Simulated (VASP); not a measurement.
# MgCl4 (P4/mmm) in VASP: relaxation of cell and atoms with PBE

Aim: the relaxation of cell and atoms of MgCl4 with PBE.

All numbers are computed with VASP 6.6.1; they aren't measurements. Logs are shortened: lines on timing, memory, paths and dates and some standing lists are left out, and cuts for length are marked.

## Step 1: The cell of the first run

It takes space group P4/mmm (No. 123, tetragonal). The conventional cell has a = 5.148 Å, b = 5.148 Å, c = 5.834 Å, α = 90.00°, β = 90.00°, γ = 90.00°. Mg (site symmetry 4/mmm) has 4 Cl at 2.04 Å within 2.7 Å. Within 2.7 Å of Cl (site symmetry m2m) lie 1 Mg at 2.04 Å and 2 Cl at 2.26 Å.

The cell was generated, and may not be a known phase.

## Step 2: Relaxation of cell and atoms, PBE

INCAR

```
SYSTEM = MgCl4
PREC = Accurate
ENCUT = 600
EDIFF = 1E-7
ISMEAR = 0
SIGMA = 0.2
LREAL = .False.
LASPH = .True.
NELM = 120
ALGO = Normal
ISIF = 3
LWAVE = .False.
LCHARG = .False.
GGA = PE
IBRION = 2
NSW = 36
EDIFFG = -0.08
GGA_COMPAT = .False.
NELMIN = 4
```

KPOINTS

```
Automatic mesh
0
Gamma
  3 3 3
  0 0 0
```

POSCAR

```
MgCl4
1.0
    5.1483580400      0.0000000000      0.0000000000
    0.0000000000      5.1483580400      0.0000000000
    0.0000000000      0.0000000000      5.8341573900
Mg Cl
1 4
Direct
    0.5000000000      0.5000000000      0.5000000000
    0.2192195600      0.2192195600      0.5000000000
    0.7807804400      0.7807804400      0.5000000000
    0.2192195600      0.7807804400      0.5000000000
    0.7807804400      0.2192195600      0.5000000000
```

Potentials or basis: VASP PAW PBE potentials, release 64 (Mg, Cl).

Launch:

```bash
$ cat potpaw_PBE.64/Mg/POTCAR potpaw_PBE.64/Cl/POTCAR > POTCAR
$ mpirun -np 1 vasp_std > vasp.out
```

OUTCAR:

```text
SYSTEM = MgCl4
   PREC = Accurate
   ENCUT = 600
   EDIFF = 1E-7
   ISMEAR = 0
   LREAL = .False.
   LASPH = .True.
   NELM = 120
   ISIF = 3
   GGA = PE
   IBRION = 2
   NSW = 36
   EDIFFG = -0.08
   NELMIN = 4

 ion  position               nearest neighbor table
   1  0.500  0.500  0.500-   2 2.04   3 2.04   4 2.04   5 2.04
   2  0.219  0.219  0.500-   1 2.04   4 2.26   5 2.26
   3  0.781  0.781  0.500-   1 2.04   4 2.26   5 2.26
   4  0.219  0.781  0.500-   1 2.04   2 2.26   3 2.26
   5  0.781  0.219  0.500-   1 2.04   2 2.26   3 2.26

  LATTYP: Found a simple tetragonal cell.
 ALAT       =     5.1483580400
 C/A-ratio  =     1.1332073925

  Lattice vectors:

 A1 = (   5.1483580400,   0.0000000000,   0.0000000000)
 A2 = (   0.0000000000,   5.1483580400,   0.0000000000)
 A3 = (   0.0000000000,   0.0000000000,   5.8341573900)

Analysis of symmetry for initial positions (statically):
=====================================================================
 Subroutine PRICEL returns:
 Original cell was already a primitive cell.

 Routine SETGRP: Setting up the symmetry group for a
 simple tetragonal supercell.

 Subroutine GETGRP returns: Found 16 space group operations
 (whereof 16 operations were pure point group operations)
 out of a pool of 16 trial point group operations.

The static configuration has the point symmetry D_4h.

Analysis of symmetry for dynamics (positions and initial velocities):
=====================================================================
 Subroutine PRICEL returns:
 Original cell was already a primitive cell.

 Routine SETGRP: Setting up the symmetry group for a
 simple tetragonal supercell.

 Subroutine GETGRP returns: Found 16 space group operations
 (whereof 16 operations were pure point group operations)
 out of a pool of 16 trial point group operations.

The dynamic configuration has the point symmetry D_4h.

 Subroutine INISYM returns: Found 16 space group operations
 (whereof 16 operations are pure point group operations),
 and found     1 'primitive' translations

----------------------------------------------------------------------------------------

                                     Primitive cell

  volume of cell :     154.6378

  direct lattice vectors                    reciprocal lattice vectors
     5.148358040  0.000000000  0.000000000     0.194236685  0.000000000  0.000000000
     0.000000000  5.148358040  0.000000000     0.000000000  0.194236685  0.000000000
     0.000000000  0.000000000  5.834157390     0.000000000  0.000000000  0.171404358

  length of vectors
     5.148358040  5.148358040  5.834157390     0.194236685  0.194236685  0.171404358

  position of ions in fractional coordinates (direct lattice)
     0.500000000  0.500000000  0.500000000
     0.219219560  0.219219560  0.500000000
     0.780780440  0.780780440  0.500000000
     0.219219560  0.780780440  0.500000000
     0.780780440  0.219219560  0.500000000

  ion indices of the primitive-cell ions
   primitive index   ion index
                 1           1
                 2           2
                 3           3
                 4           4
                 5           5

----------------------------------------------------------------------------------------

 KPOINTS: Automatic mesh

Automatic generation of k-mesh.
 Grid dimensions read from file:
 generate k-points for:    3    3    3

 Generating k-lattice:

  Cartesian coordinates                     Fractional coordinates (reciprocal lattice)
     0.064745562  0.000000000  0.000000000     0.333333333  0.000000000  0.000000000
     0.000000000  0.064745562  0.000000000     0.000000000  0.333333333  0.000000000
     0.000000000  0.000000000  0.057134786     0.000000000  0.000000000  0.333333333

  Length of vectors
     0.064745562  0.064745562  0.057134786

  Shift w.r.t. Gamma in fractional coordinates (k-lattice)
     0.000000000  0.000000000  0.000000000

 Subroutine IBZKPT returns following result:
 ===========================================

 Found      6 irreducible k-points:

 Following reciprocal coordinates:
            Coordinates               Weight
  0.000000  0.000000  0.000000      1.000000
  0.333333  0.000000  0.000000      4.000000
  0.333333  0.333333  0.000000      4.000000
  0.000000  0.000000  0.333333      2.000000
  0.333333  0.000000  0.333333      8.000000
  0.333333  0.333333  0.333333      8.000000
   k-points           NKPTS =      6   k-points in BZ     NKDIM =      6   number of bands    NBANDS=     19
   number of dos      NEDOS =    301   number of ions     NIONS =      5
   total plane-waves  NPLWV =  84672
   dimension x,y,z NGX =    42 NGY =   42 NGZ =   48
   dimension x,y,z NGXF=    84 NGYF=   84 NGZF=   96
   ions per type =               1   4
   NGX,Y,Z   is equivalent  to a cutoff of  13.56, 13.56, 13.68 a.u.
   NGXF,Y,Z  is equivalent  to a cutoff of  27.12, 27.12, 27.36 a.u.
 SYSTEM =  MgCl4
   PREC   = accura    normal or accurate (medium, high low for compatibility)
   ISTART =      0    job   : 0-new  1-cont  2-samecut
   ICHARG =      2    charge: 1-file 2-atom 10-const
   ISPIN  =      1    spin polarized calculation?
   LNONCOLLINEAR =      F non collinear calculations
   LSORBIT =      F    spin-orbit coupling
   LASPH  =      T    aspherical Exc in radial PAW
   ENCUT  =  600.0 eV  44.10 Ry    6.64 a.u.  10.28 10.28 11.65*2*pi/ulx,y,z
   NELM   =    120;   NELMIN=  4; NELMDL= -5     # of ELM steps
   EDIFF  = 0.1E-06   stopping-criterion for ELM
   LREAL  =      F    real-space projection
   EDIFFG = -.8E-01   stopping-criterion for IOM
   NSW    =     36    number of steps for IOM
   IBRION =      2    ionic relax: 0-MD 1-quasi-New 2-CG
   NFREE  =      1    steps in history (QN), initial steepest desc. (CG)
   ISIF   =      3    stress and relaxation
   ISYM   =      2    0-nonsym 1-usesym 2-fastsym
   POTIM  = 0.5000    time-step for ionic-motion
   TEBEG  =    0.0;   TEEND  =   0.0 temperature during run
   PSTRESS=    0.0 pullay stress
   NELECT =      30.0000    total number of electrons
   NUPDOWN=      -1.0000    fix difference up-down
   EMIN   =  10.00;   EMAX   =-10.00  energy-range for DOS
   EFERMI =   0.00;   METHOD = LEGACY
   ISMEAR =     0;   SIGMA  =   0.20  broadening in eV -4-tet -1-fermi 0-gaus
   EFERMI_NEDOS =   21; number of points for ismear=-14 and -15
   IALGO  =     38    algorithm
   IMIX   =      4    mixing-type and parameters
     AMIX     =   0.40;   BMIX     =  1.00
     AMIX_MAG =   1.60;   BMIX_MAG =  1.00
  volume/ion in A,a.u.               =      30.93       208.71
  Fermi-wavevector in a.u.,A,eV,Ry     =   0.947713  1.790917 12.220200  0.898159
  Thomas-Fermi vector in A             =   2.075832
   LORBIT       =      0    0 simple, 1 ext, 2 COOP (PROOUT), +10 PAW based schemes
   GGA     = PE    functional components
   LHFCALC =     F    Hartree Fock is set to
   AEXX    =    0.0000 exact exchange contribution
   IVDW    =     0    specifies the selected vdW correction
   LEPSILON=     F    determine dielectric tensor
   LRPA    =     F    only Hartree local field effects (RPA)
 conjugate gradient relaxation of ions
 non-spin polarized calculation
 Gauss-broadening in eV      SIGMA  =   0.20
  energy-cutoff  :      600.00
  volume of cell :      154.64
 maximum number of plane-waves:      5187
 NGX is ok and might be reduce to    42

--------------------------------------- Ionic step        1  -------------------------------------------

 number of electron      30.0000004 magnetization

 Free energy of the ion-electron system (eV)
  ---------------------------------------------------
  ext. energy  EPLUGINS =         0.00000000
  ---------------------------------------------------
  free energy    TOTEN  =        -5.95455445 eV

  energy without entropy =       -5.88907526  energy(sigma->0) =       -5.92181486

 E-fermi :   1.0952     XC(G=0):  -6.5280

 val. band max:        0.9849425680   @ k =   0.0000   0.0000   0.3333
 cond. band min:       1.1461629368   @ k =   0.3333   0.0000   0.0000
 fundamental gap:      0.1612203689
 Fermi energy:         1.0951688265

 k-point     1 :       0.0000    0.0000    0.0000
  band No.  band energies     occupation
      1     -17.7188      2.00000
      2     -15.1573      2.00000
      3     -15.1573      2.00000
      4     -12.7157      2.00000
      5      -7.8980      2.00000
      6      -7.0351      2.00000
[... 11 lines left out ...]
     18       5.2114      0.00000
     19       5.4958      0.00000

 k-point     2 :       0.3333    0.0000    0.0000
  band No.  band energies     occupation
      1     -17.4314      2.00000
      2     -15.7428      2.00000
      3     -14.9288      2.00000
      4     -13.2018      2.00000
      5      -7.2669      2.00000
      6      -6.1264      2.00000
[... 355 lines left out ...]
 POSITION                                       TOTAL-FORCE (eV/Angst)
 -----------------------------------------------------------------------------------
      3.08854      3.08854      2.91994        -0.000000      0.000000      0.000000
      1.44651      1.44651      2.91994         0.015084      0.015084      0.000000
      4.73056      4.73056      2.91994        -0.015084     -0.015084     -0.000000
      1.44651      4.73056      2.91994         0.015084     -0.015084     -0.000000
      4.73056      1.44651      2.91994        -0.015084      0.015084      0.000000
 -----------------------------------------------------------------------------------
    total drift:                                0.000000      0.000000      0.000000

  FREE ENERGIE OF THE ION-ELECTRON SYSTEM (eV)
  ---------------------------------------------------
  free  energy   TOTEN  =       -11.9403095870 eV

  energy  without entropy=      -11.8542567372  energy(sigma->0) =      -11.89728316

--------------------------------------- Ionic step        8  -------------------------------------------

 number of electron      30.0000003 magnetization

 Free energy of the ion-electron system (eV)
  ---------------------------------------------------
  ext. energy  EPLUGINS =         0.00000000
  ---------------------------------------------------
  free energy    TOTEN  =       -11.95688699 eV

  energy without entropy =      -11.86969372  energy(sigma->0) =      -11.91329035

 E-fermi :  -3.2241     XC(G=0):  -5.5457

 val. band max:       -3.2382120702   @ k =   0.0000   0.0000   0.3333
 cond. band min:      -3.1593770556   @ k =   0.3333   0.0000   0.0000
 fundamental gap:      0.0788350146
 Fermi energy:        -3.2241416476

 k-point     1 :       0.0000    0.0000    0.0000
  band No.  band energies     occupation
      1     -17.2471      2.00000
      2     -16.5633      2.00000
      3     -16.5633      2.00000
      4     -15.9649      2.00000
      5      -7.2197      2.00000
      6      -6.2725      2.00000
[... 11 lines left out ...]
     18       3.5575      0.00000
     19       3.6670      0.00000

 k-point     2 :       0.3333    0.0000    0.0000
  band No.  band energies     occupation
      1     -17.0988      2.00000
      2     -16.7465      2.00000
      3     -16.4396      2.00000
      4     -16.1146      2.00000
      5      -6.8295      2.00000
      6      -6.2565      2.00000
[... 112 lines left out ...]
 VOLUME and BASIS-vectors are now :
 -----------------------------------------------------------------------------
  energy-cutoff  :      600.00
  volume of cell :      228.30
      direct lattice vectors                 reciprocal lattice vectors
     6.250603133  0.000000000  0.000000000     0.159984561 -0.000000000  0.000000000
     0.000000000  6.250603133  0.000000000    -0.000000000  0.159984561  0.000000000
    -0.000000000 -0.000000000  5.843413303    -0.000000000 -0.000000000  0.171132855

 POSITION                                       TOTAL-FORCE (eV/Angst)
 -----------------------------------------------------------------------------------
      3.12530      3.12530      2.92171         0.000000     -0.000000      0.000000
      1.47263      1.47263      2.92171         0.022247      0.022247      0.000000
      4.77797      4.77797      2.92171        -0.022247     -0.022247     -0.000000
      1.47263      4.77797      2.92171         0.022247     -0.022247     -0.000000
      4.77797      1.47263      2.92171        -0.022247      0.022247      0.000000
 -----------------------------------------------------------------------------------
    total drift:                                0.000000      0.000000      0.000000

  FREE ENERGIE OF THE ION-ELECTRON SYSTEM (eV)
  ---------------------------------------------------
  free  energy   TOTEN  =       -11.9568869868 eV

  energy  without entropy=      -11.8696937229  energy(sigma->0) =      -11.91329035

 reached required accuracy - stopping structural energy minimisation
```

It took 3.5 min on 1 thread of Intel Xeon 8481C, shared host; peak memory 0.29 GiB.

Results:

```
Free energy                           : -11.9569 eV
Relaxed cell                          : a = 6.251 Å, b = 6.251 Å, c = 5.843 Å, α = 90.00°, β = 90.00°, γ = 90.00°
Space group after relaxing (to 0.1 Å) : P4/mmm (No. 123)
Energy gained by relaxing             : 1200.5 meV/atom
Ionic steps                           : 8
Pressure after relaxing               : 0.1 GPa
Largest force after relaxing          : 0.031 eV/Å
Band gap on the k mesh                : zero (bands 15 and 16 overlap by 0.41 eV)
```

Forces on the atoms (eV/Å):
```
Mg   0.000  0.000  0.000
Cl   0.022  0.022  0.000
Cl  -0.022 -0.022  0.000
Cl   0.022 -0.022  0.000
Cl  -0.022  0.022  0.000
```

Step by step:
```csv
step,energy change (eV),largest force (eV/Å),pressure (GPa),volume (Å³)
1,0.0000,1.6508,26.33,154.64
2,-4.7208,1.0218,-2.98,289.29
3,-5.8853,0.7149,0.06,222.40
4,-5.8868,0.7272,-0.29,225.59
5,-5.8874,0.7210,-0.12,224.04
6,-5.9590,0.3972,0.16,223.46
7,-5.9858,0.0213,0.57,222.83
8,-6.0023,0.0315,0.08,228.30
```

Final structure:
```
Mg Cl
1.0
     6.25060    0.00000    0.00000
     0.00000    6.25060    0.00000
     0.00000    0.00000    5.84341
Mg Cl
1 4
Direct
  0.50000 0.50000 0.50000
  0.23560 0.23560 0.50000
  0.76440 0.76440 0.50000
  0.23560 0.76440 0.50000
  0.76440 0.23560 0.50000
```

Levels at points of the mesh, in eV from the Fermi level:
```
           k point  band 13  band 14  band 15  band 16  band 17  band 18
(0.00, 0.00, 0.00)    -0.05    -0.01    -0.01     0.63     4.78     6.78
```

Caveat: the k points lie up to 0.36 Å⁻¹ apart in the final cell; the volume moved by over 15 % at a fixed basis, so the end points are rough; the relaxation moved the vacuum too, so the length across it says nothing of the material; this functional lacks dispersion, which binds layers or chains, so the pressure and a relaxed spacing across them are unreliable.

The gap in the log of VASP goes by the Fermi energy; the results here count the filled bands.